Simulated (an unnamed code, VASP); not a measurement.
**Ga2GeSe2: VASP beside the unnamed code**

```xyz
5
Lattice="-2.1611 2.1611 5.9190 2.1611 -2.1611 5.9190 2.1611 2.1611 -5.9190" Properties=species:S:1:pos:R:3 pbc="T T T"
Ga    0.0000    0.0000    4.4392
Ga    0.0000    0.0000    7.3987
Ge    0.0000    0.0000    0.0000
Se    0.0000    2.1611    2.9595
Se    2.1611    0.0000    2.9595
```

Change from the starting cell: species swapped into the NdCo2B2 type (I4/mmm, No. 139).

Alike in both runs: task relaxation of cell and atoms; functional PBE; k mesh 6 × 6 × 6; occupations gaussian, width 0.1 eV; no spin polarisation.

|  | VASP | unnamed code |
| --- | --- | --- |
| version | VASP 6.6.1 | unnamed code |
| potentials or method | VASP PAW PBE potentials, release 64 (Ga_d, Ge_d, Se) | scalar-relativistic, plane waves, PAW |
| plane-wave cutoff (eV) | 600 | 420 |
| valence electrons in the cell | 52 | 72 |

```tsv
	VASP	unnamed code	unnamed code less VASP
gap on the k mesh at the Fermi level, each at its own relaxed structure (eV)	none	none	-
relaxed volume (Å³/atom)	21.75	21.71	-0.034
relaxed length of the cell vector where the two differ most in proportion (Å)	5.478	5.477	-0.0015
```

A gap of «none» marks a metal or a gap that the smearing closes. VASP's potentials hold 52 valence electrons a cell and the unnamed code's 72, so a difference there can come from the potentials and not from the codes.

How long it took:

|  | VASP | unnamed code |
| --- | --- | --- |
| wall time | not given | 249 s |
| run on | 1 core | 1 thread |
| processor | Intel Xeon Platinum 8488C (Sapphire Rapids) | Intel Xeon at 2.5 GHz (Skylake/Cascade Lake) |
| launch command | `mpirun -np 1 vasp_std > vasp.out` | `dft run input.yaml --threads 1 --pin off --max-ram 2560MiB --backend cpu --events-out ev --progress --plain --runs-dir out` |

Each run was timed once on a shared host, so it is rough. The unnamed code's time covers its whole relaxation, of 13 steps. The unnamed code was a development build. These times show the scale of the cost.
